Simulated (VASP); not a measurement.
# As (Fd-3m) in VASP: a series of runs

Aim: see how the results for As move with the level of theory and the settings. Levels: LDA, PBE. Tasks: single point.

Everything below comes from runs of VASP 6.6.1. Logs are shortened: lines on timing, memory, paths and dates and some standing lists are left out, and cuts for length are marked.

## (1) The cell of the first run

Symmetry: Fd-3m, No. 227, cubic system. The conventional cell has a = 5.959 Å, b = 5.959 Å, c = 5.959 Å, α = 90.00°, β = 90.00°, γ = 90.00°. Within 3.4 Å of As (site symmetry -43m) lie 4 As at 2.58 Å.

This isn't the form of As at room conditions, which is rhombohedral.

## (2) Single point, LDA, collinear spin

Input file INCAR:

```
SYSTEM = As
PREC = Accurate
ENCUT = 500
EDIFF = 1E-6
ISMEAR = -1
SIGMA = 0.05
LREAL = .False.
LASPH = .True.
NELM = 200
ALGO = Normal
ISIF = 2
LWAVE = .False.
LCHARG = .False.
ISPIN = 2
MAGMOM = 0.2 0.2
LORBIT = 11
NBANDS = 16
GGA_COMPAT = .False.
```

Input file KPOINTS:

```
regular mesh
0
Gamma
  13 13 13
  0 0 0
```

Input file POSCAR:

```
As
1.0
    0.0000000000      2.9796189699      2.9796189699
    2.9796189699      0.0000000000      2.9796189699
    2.9796189699      2.9796189699      0.0000000000
As
2
Direct
   -0.1250000000     -0.1250000000     -0.1250000000
    0.1250000000      0.1250000000      0.1250000000
```

Potentials or basis: VASP PAW LDA potentials, release 64 (As).

Command:

```sh
cat potpaw_LDA.64/As/POTCAR > POTCAR
mpirun -np 1 vasp_std > vasp.out
```

OUTCAR:

```text
SYSTEM = As
   PREC = Accurate
   ENCUT = 500
   EDIFF = 1E-6
   ISMEAR = -1
   LREAL = .False.
   LASPH = .True.
   NELM = 200
   ISIF = 2
   ISPIN = 2
   LORBIT = 11

 ion  position               nearest neighbor table
   1  0.875  0.875  0.875-   2 2.58   2 2.58   2 2.58   2 2.58
   2  0.125  0.125  0.125-   1 2.58   1 2.58   1 2.58   1 2.58

  LATTYP: Found a face centered cubic cell.
 ALAT       =     5.9592379398

  Lattice vectors:

 A1 = (   0.0000000000,   2.9796189699,   2.9796189699)
 A2 = (   2.9796189699,   0.0000000000,   2.9796189699)
 A3 = (   2.9796189699,   2.9796189699,   0.0000000000)

Analysis of symmetry for initial positions (statically):
=====================================================================
 Subroutine PRICEL returns:
 Original cell was already a primitive cell.

 Routine SETGRP: Setting up the symmetry group for a
 face centered cubic supercell.

 Subroutine GETGRP returns: Found 48 space group operations
 (whereof 12 operations were pure point group operations)
 out of a pool of 48 trial point group operations.

The static configuration has the point symmetry D_3d.
 The point group associated with its full space group is O_h .

Analysis of symmetry for dynamics (positions and initial velocities):
=====================================================================
 Subroutine PRICEL returns:
 Original cell was already a primitive cell.

 Routine SETGRP: Setting up the symmetry group for a
 face centered cubic supercell.

 Subroutine GETGRP returns: Found 48 space group operations
 (whereof 12 operations were pure point group operations)
 out of a pool of 48 trial point group operations.

The dynamic configuration has the point symmetry D_3d.
 The point group associated with its full space group is O_h .

Analysis of structural, dynamic, and magnetic symmetry:
=====================================================================
 Subroutine PRICEL returns:
 Original cell was already a primitive cell.

 Routine SETGRP: Setting up the symmetry group for a
 face centered cubic supercell.

 Subroutine GETGRP returns: Found 48 space group operations
 (whereof 12 operations were pure point group operations)
 out of a pool of 48 trial point group operations.

The overall configuration has the point symmetry D_3d.
 The point group associated with its full space group is O_h .

 Subroutine INISYM returns: Found 48 space group operations
 (whereof 12 operations are pure point group operations),
 and found     1 'primitive' translations

[... 120 lines left out ...]
   LHFCALC =     F    Hartree Fock is set to
   AEXX    =    0.0000 exact exchange contribution
   IVDW    =     0    specifies the selected vdW correction
   LEPSILON=     F    determine dielectric tensor
   LRPA    =     F    only Hartree local field effects (RPA)
 spin polarized calculation
  energy-cutoff  :      500.00
  volume of cell :       52.91
 maximum number of plane-waves:      1363
   NGX = 15   NGY = 15   NGZ = 15

 number of electron      10.0000002 magnetization       0.0001518

 number of electron      10.0000002 magnetization      -0.0000705

 Free energy of the ion-electron system (eV)
  ---------------------------------------------------
  ext. energy  EPLUGINS =         0.00000000
  ---------------------------------------------------
  free energy    TOTEN  =        -9.99096065 eV

  energy without entropy =       -9.98764613  energy(sigma->0) =       -9.98930339

 E-fermi :   3.5049     XC(G=0):  -9.1468

 val. band max:        3.4629193775   @ k =   0.1538   0.1538   0.0000
 cond. band min:       3.6797066700   @ k =  -0.2308   0.3846   0.1538
 fundamental gap:      0.2167872925
 Fermi energy:         3.5049065945

 spin component 1

 k-point     1 :       0.0000    0.0000    0.0000
  band No.  band energies     occupation
      1     -10.6885      1.00000
      2      -2.1790      1.00000
      3       1.2830      1.00000
      4       1.2830      1.00000
      5       1.2830      1.00000
      6       4.0914      0.00001
[... 435 lines left out ...]
      5       2.3233      1.00000
      6       4.9319      0.00000
[... 8 lines left out ...]
     15      17.8378      0.00000
     16      19.3177      0.00000

 [... further k-points ...]

 spin component 2

 k-point     1 :       0.0000    0.0000    0.0000
  band No.  band energies     occupation
      1     -10.6885      1.00000
      2      -2.1790      1.00000
      3       1.2830      1.00000
      4       1.2830      1.00000
      5       1.2830      1.00000
      6       4.0914      0.00001
[... 435 lines left out ...]
      5       2.3233      1.00000
      6       4.9319      0.00000
[... 8 lines left out ...]
     15      17.8377      0.00000
     16      19.3177      0.00000

 [... further k-points ...]

------------------------ aborting loop because EDIFF is reached ----------------------------------------

  FORCE on cell =-STRESS in cart. coord.  units (eV):
  Direction    XX          YY          ZZ          XY          YZ          ZX
  --------------------------------------------------------------------------------------
  -------------------------------------------------------------------------------------
  Total        0.0921004      0.0921004      0.0921004     -0.0000000     -0.0000000      0.0000000
  in kB        2.7890721      2.7890721      2.7890721     -0.0000000     -0.0000000      0.0000000
  external PRESSURE =       2.7890721 kB  Pullay stress =       0.0000000 kB

 VOLUME and BASIS-vectors are now :
 -----------------------------------------------------------------------------
  energy-cutoff  :      500.00
  volume of cell :       52.91
      direct lattice vectors                 reciprocal lattice vectors
     0.000000000  2.979618970  2.979618970    -0.167806691  0.167806691  0.167806691
     2.979618970  0.000000000  2.979618970     0.167806691 -0.167806691  0.167806691
     2.979618970  2.979618970  0.000000000     0.167806691  0.167806691 -0.167806691

 POSITION                                       TOTAL-FORCE (eV/Angst)
 -----------------------------------------------------------------------------------
      5.21433      5.21433      5.21433         0.000000      0.000000     -0.000000
      0.74490      0.74490      0.74490        -0.000000     -0.000000      0.000000
 -----------------------------------------------------------------------------------
    total drift:                                0.000000      0.000000     -0.000000

  FREE ENERGIE OF THE ION-ELECTRON SYSTEM (eV)
  ---------------------------------------------------
  free  energy   TOTEN  =        -9.9909606473 eV

  energy  without entropy=       -9.9876461320  energy(sigma->0) =       -9.98930339

 total charge

# of ion       s       p       d       tot
------------------------------------------
    1        1.340   1.321   0.043   2.704
    2        1.340   1.321   0.043   2.704
--------------------------------------------------
tot          2.679   2.643   0.086   5.408

 magnetization (x)

# of ion       s       p       d       tot
------------------------------------------
    1       -0.000  -0.000   0.000  -0.000
    2       -0.000  -0.000   0.000  -0.000
--------------------------------------------------
tot         -0.000  -0.000   0.000  -0.000
```

OSZICAR:

```text
N       E                     dE             d eps       ncg     rms          rms(c)
DAV:   1     0.234049814464E+02    0.23405E+02   -0.34136E+03  5376   0.458E+02
DAV:   2    -0.848360393518E+01   -0.31889E+02   -0.29960E+02  7384   0.868E+01
DAV:   3    -0.100248354893E+02   -0.15412E+01   -0.15351E+01  6616   0.184E+01
DAV:   4    -0.100326224767E+02   -0.77870E-02   -0.77867E-02  6840   0.155E+00
DAV:   5    -0.100326552212E+02   -0.32744E-04   -0.32744E-04  6776   0.102E-01    0.407E+00
DAV:   6    -0.100082636813E+02    0.24392E-01   -0.12196E-02  6400   0.457E-01    0.237E+00
DAV:   7    -0.999057252080E+01    0.17691E-01   -0.18004E-02  6720   0.570E-01    0.391E-01
DAV:   8    -0.999108566690E+01   -0.51315E-03   -0.11297E-03  6680   0.170E-01    0.111E-01
DAV:   9    -0.999098292242E+01    0.10274E-03   -0.49319E-05  6704   0.337E-02    0.423E-02
DAV:  10    -0.999095796960E+01    0.24953E-04   -0.66995E-05  6208   0.298E-02    0.144E-02
DAV:  11    -0.999096048072E+01   -0.25111E-05   -0.33966E-06  6728   0.845E-03    0.622E-03
DAV:  12    -0.999096064726E+01   -0.16654E-06   -0.62832E-07  4232   0.306E-03
   1 F= -.99909606E+01 E0= -.99893034E+01  d E =-.331452E-02  mag=    -0.0000
```

Wall time 88 s (1 thread of Intel Xeon (Emerald Rapids), shared host); peak memory 0.22 GiB.

What came out:

| Item | Value |
| --- | --- |
| Free energy | -9.9910 eV |
| Pressure | 0.3 GPa |
| Band gap on the k mesh | zero (filled and empty bands overlap) |
| Net moment | 0.00 μB per cell |
| Valence electrons inside the program's atomic spheres | As 2.70 |

## (3) Single point, PBE

Input file INCAR:

```
PREC = Accurate
ENCUT = 500
EDIFF = 1E-6
ISMEAR = -1
SIGMA = 0.05
LREAL = False
LASPH = True
NELM = 120
ALGO = Normal
ISIF = 2
LWAVE = False
LCHARG = True
GGA = PE
LELF = True
LVHAR = True
NBANDS = 12
GGA_COMPAT = False
```

Input file KPOINTS:

```
regular mesh
0
Gamma
  13 13 13
```

POSCAR is that of step 2.

Potentials or basis: VASP PAW PBE potentials, release 64 (As).

Command:

```sh
cat potpaw_PBE.64/As/POTCAR > POTCAR
mpirun -np 1 vasp_std > vasp.out
```

Wall time 38 s (1 thread of Intel Xeon 8481C, shared host); peak memory 0.19 GiB.

The run converged. Its results:

```yaml
Free_energy: -8.6765 eV
Pressure: 4.1 GPa
Band_gap_on_the_k_mesh: zero (bands 5 and 6 overlap by 1.51 eV)
```

Levels at points of the mesh, in eV from the Fermi level:
```tsv
k point	band 1	band 2	band 3	band 4	band 5	band 6	band 7	band 8	band 9	band 10
(0.00, 0.00, 0.00)	-14.23	-5.64	-2.28	-2.28	-2.28	0.56	0.56	0.56	4.87	7.89
```

Caveat: the cell stands under pressure.

The gap in the log of VASP goes by the Fermi energy; the results here count the filled bands.